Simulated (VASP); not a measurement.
# HfS2 in VASP: single point with PBEsol+D4

Aim: the single point of HfS2 with PBEsol+D4.

Program: VASP 6.6.1. These are calculated values, not measurements. Logs are shortened: lines on timing, memory, paths and dates and some standing lists are left out, and cuts for length are marked.

## 1. The cell of the first run

The cell holds a slab with vacuum, 3 atoms: a = 3.525 Å, b = 3.525 Å, c = 24.720 Å, α = 90.00°, β = 90.00°, γ = 120.00°.

## 2. Single point, PBEsol+D4

File INCAR:

```
SYSTEM = HfS2
PREC = Accurate ; ENCUT = 400
EDIFF = 1E-6 ; ISMEAR = 0
SIGMA = 0.04 ; LREAL = .FALSE.
LASPH = .TRUE. ; NELM = 120
ALGO = Normal ; ISIF = 2
LWAVE = .FALSE. ; LCHARG = .FALSE.
LDIPOL = .TRUE. ; IDIPOL = 3
DIPOL = 0.5 0.5 0.636 ; GGA = PS
IVDW = 13 ; NBANDS = 18
GGA_COMPAT = .FALSE. ; NELMDL = -8
```

File KPOINTS:

```
Automatic mesh
0
G
  12 12 1
  0 0 0
```

File POSCAR:

```
HfS2
1.0
    3.5248774977      0.0000000000      0.0000000000
   -1.7624387488      3.0526334582      0.0000000000
    0.0000000000      0.0000000000     24.7200000000
S Hf
2 1
Direct
    0.3333333333      0.6666666667      0.5758663796
    0.0000000000      0.0000000000      0.6955253138
    0.6666666667      0.3333333333      0.6359544772
```

Potentials or basis: VASP PAW PBE potentials, release 64 (S, Hf_pv).

Run with:

```console
$ cat potpaw_PBE.64/S/POTCAR potpaw_PBE.64/Hf_pv/POTCAR > POTCAR
$ mpirun -np 1 vasp_std > vasp.out
```

OUTCAR:

```text
SYSTEM = HfS2
   PREC = Accurate
   ENCUT = 400
   EDIFF = 1E-6
   ISMEAR = 0
   LREAL = .FALSE.
   LASPH = .TRUE.
   NELM = 120
   ISIF = 2
   GGA = PS
   IVDW = 13
   NELMDL = -8

 ion  position               nearest neighbor table
   1  0.333  0.667  0.576-   3 2.52   3 2.52   3 2.52
   2  0.000  0.000  0.696-   3 2.51   3 2.51   3 2.51
   3  0.667  0.333  0.636-   2 2.51   2 2.51   2 2.51   1 2.52   1 2.52   1 2.52

  LATTYP: Found a hexagonal cell.
 ALAT       =     3.5248774977
 C/A-ratio  =     7.0130096765

  Lattice vectors:

 A1 = (   3.5248774977,   0.0000000000,   0.0000000000)
 A2 = (  -1.7624387488,   3.0526334582,   0.0000000000)
 A3 = (   0.0000000000,   0.0000000000,  24.7200000000)

Analysis of symmetry for initial positions (statically):
=====================================================================
 Subroutine PRICEL returns:
 Original cell was already a primitive cell.

 Routine SETGRP: Setting up the symmetry group for a
 hexagonal supercell.

 Subroutine GETGRP returns: Found  6 space group operations
 (whereof  6 operations were pure point group operations)
 out of a pool of 24 trial point group operations.

The static configuration has the point symmetry C_3v.

Analysis of symmetry for dynamics (positions and initial velocities):
=====================================================================
 Subroutine PRICEL returns:
 Original cell was already a primitive cell.

 Routine SETGRP: Setting up the symmetry group for a
 hexagonal supercell.

 Subroutine GETGRP returns: Found  6 space group operations
 (whereof  6 operations were pure point group operations)
 out of a pool of 24 trial point group operations.

The dynamic configuration has the point symmetry C_3v.

 Subroutine INISYM returns: Found  6 space group operations
 (whereof  6 operations are pure point group operations),
 and found     1 'primitive' translations

----------------------------------------------------------------------------------------

                                     Primitive cell

  volume of cell :     265.9911

  direct lattice vectors                    reciprocal lattice vectors
     3.524877498  0.000000000  0.000000000     0.283697802  0.163793003  0.000000000
    -1.762438749  3.052633458  0.000000000     0.000000000  0.327586005  0.000000000
[... 83 lines left out ...]
   EDIFFG = 0.1E-04   stopping-criterion for IOM
   NSW    =      0    number of steps for IOM
   IBRION =     -1    ionic relax: 0-MD 1-quasi-New 2-CG
   NFREE  =      0    steps in history (QN), initial steepest desc. (CG)
   ISIF   =      2    stress and relaxation
   ISYM   =      2    0-nonsym 1-usesym 2-fastsym
   POTIM  = 0.5000    time-step for ionic-motion
   TEBEG  =    0.0;   TEEND  =   0.0 temperature during run
   PSTRESS=    0.0 pullay stress
   NELECT =      22.0000    total number of electrons
   NUPDOWN=      -1.0000    fix difference up-down
   EMIN   =  10.00;   EMAX   =-10.00  energy-range for DOS
   EFERMI =   0.00;   METHOD = LEGACY
   ISMEAR =     0;   SIGMA  =   0.04  broadening in eV -4-tet -1-fermi 0-gaus
   EFERMI_NEDOS =   21; number of points for ismear=-14 and -15
   IALGO  =     38    algorithm
   IMIX   =      4    mixing-type and parameters
     AMIX     =   0.40;   BMIX     =  1.00
     AMIX_MAG =   1.60;   BMIX_MAG =  1.00
  volume/ion in A,a.u.               =      88.66       598.33
  Fermi-wavevector in a.u.,A,eV,Ry     =   0.713280  1.347904  6.922212  0.508768
  Thomas-Fermi vector in A             =   1.800876
   LORBIT       =      0    0 simple, 1 ext, 2 COOP (PROOUT), +10 PAW based schemes
   GGA     = PS    functional components
   LHFCALC =     F    Hartree Fock is set to
   AEXX    =    0.0000 exact exchange contribution
   IVDW    =    13    specifies the selected vdW correction
   LEPSILON=     F    determine dielectric tensor
   LRPA    =     F    only Hartree local field effects (RPA)
 non-spin polarized calculation
 Gauss-broadening in eV      SIGMA  =   0.04
  energy-cutoff  :      400.00
  volume of cell :      265.99
 maximum number of plane-waves:      4856
 NGX is ok and might be reduce to    24
   NGX = 11   NGY = 11   NGZ = 81

 number of electron      21.9999994 magnetization

 dipolmoment           0.000000      0.000000     -0.002512 electrons x Angstroem

 Free energy of the ion-electron system (eV)
  ---------------------------------------------------
  ext. energy  EPLUGINS =         0.00000000
  ---------------------------------------------------
  free energy    TOTEN  =       -24.00379711 eV

  energy without entropy =      -24.00379711  energy(sigma->0) =      -24.00379711

 E-fermi :  -3.5819     XC(G=0):  -2.7779

 val. band max:       -3.7719440300   @ k =   0.0000   0.0000   0.0000
 cond. band min:      -2.9299380784   @ k =   0.5000   0.0000   0.0000
 fundamental gap:      0.8420059516
 Fermi energy:        -3.5818644861

 k-point     1 :       0.0000    0.0000    0.0000
  band No.  band energies     occupation
      1     -34.3457      2.00000
      2     -34.2102      2.00000
      3     -34.2102      2.00000
      4     -16.9787      2.00000
      5     -15.5210      2.00000
      6      -8.3434      2.00000
[... 376 lines left out ...]
      5     -15.3049      2.00000
      6      -7.8010      2.00000
[... 10 lines left out ...]
     17       4.0923      0.00000
     18       5.3640      0.00000

------------------------ aborting loop because EDIFF is reached ----------------------------------------

 vacuum level on the upper side and lower side of the slab       (xc-potential included)        -0.028         0.013

  DFT-D4 for vdW energy calculation

  Edisp (eV):   -0.30726

  FORCE on cell =-STRESS in cart. coord.  units (eV):
  Direction    XX          YY          ZZ          XY          YZ          ZX
  --------------------------------------------------------------------------------------
  -------------------------------------------------------------------------------------
  Total       0.93482     0.93482    -0.28851     0.00000    -0.00000    -0.00000
  in kB       5.63082     5.63082    -1.73781     0.00000    -0.00000    -0.00000
  external pressure =        3.17 kB  Pullay stress =        0.00 kB

 VOLUME and BASIS-vectors are now :
 -----------------------------------------------------------------------------
  energy-cutoff  :      400.00
  volume of cell :      265.99
      direct lattice vectors                 reciprocal lattice vectors
     3.524877498  0.000000000  0.000000000     0.283697802  0.163793003  0.000000000
    -1.762438749  3.052633458  0.000000000     0.000000000  0.327586005  0.000000000
     0.000000000  0.000000000 24.720000000     0.000000000  0.000000000  0.040453074

 POSITION                                       TOTAL-FORCE (eV/Angst)
 -----------------------------------------------------------------------------------
     -0.00000      2.03509     14.23542         0.000000      0.000000      0.152189
      0.00000      0.00000     17.19339        -0.000000     -0.000000     -0.027523
      1.76244      1.01754     15.72079         0.000000      0.000000     -0.124665
 -----------------------------------------------------------------------------------
    total drift:                                0.000000     -0.000000     -0.000171

  FREE ENERGIE OF THE ION-ELECTRON SYSTEM (eV)
  ---------------------------------------------------
  free  energy   TOTEN  =       -24.3110571465 eV

  energy  without entropy=      -24.3110571465  energy(sigma->0) =      -24.31105715

 vacuum level on the upper side and lower side of the slab         2.287         2.330
```

stdout:

```text
POSCAR found type information on POSCAR S Hf
 POSCAR found :  2 types and       3 ions
 scaLAPACK will be used
 -----------------------------------------------------------------------------
|                                                                             |
|                                                                             |
|     You enforced a specific xc type in the INCAR file but a different       |
|     I HOPE YOU KNOW WHAT YOU ARE DOING!                                     |
|                                                                             |
 -----------------------------------------------------------------------------

 LDA part: xc-table for (Slater+PW92), standard interpolation
 POSCAR, INCAR and KPOINTS ok, starting setup
 FFT: planning ... GRIDC
 FFT: planning ... GRID_SOFT
 FFT: planning ... GRID
 WAVECAR not read
 entering main loop
```

Wall time 1.8 min (1 thread of Intel Xeon (Emerald Rapids), shared host); peak memory 0.29 GiB.

Results:

```
Free energy                : -24.3111 eV
Largest force              : 0.152 eV/Å
Band gap on the k mesh     : 0.84 eV (least direct gap 1.92 eV)
Dispersion energy per atom : -0.102 eV
```

Forces in eV/Å, atoms in the order of the input:
```
S    0.000  0.000  0.152
S    0.000  0.000 -0.028
Hf   0.000  0.000 -0.125
```

Caveat: the PAW data sets were made with another functional, which shifts forces and pressure a little; spin-orbit coupling is left out, which moves the levels of the heavy elements.
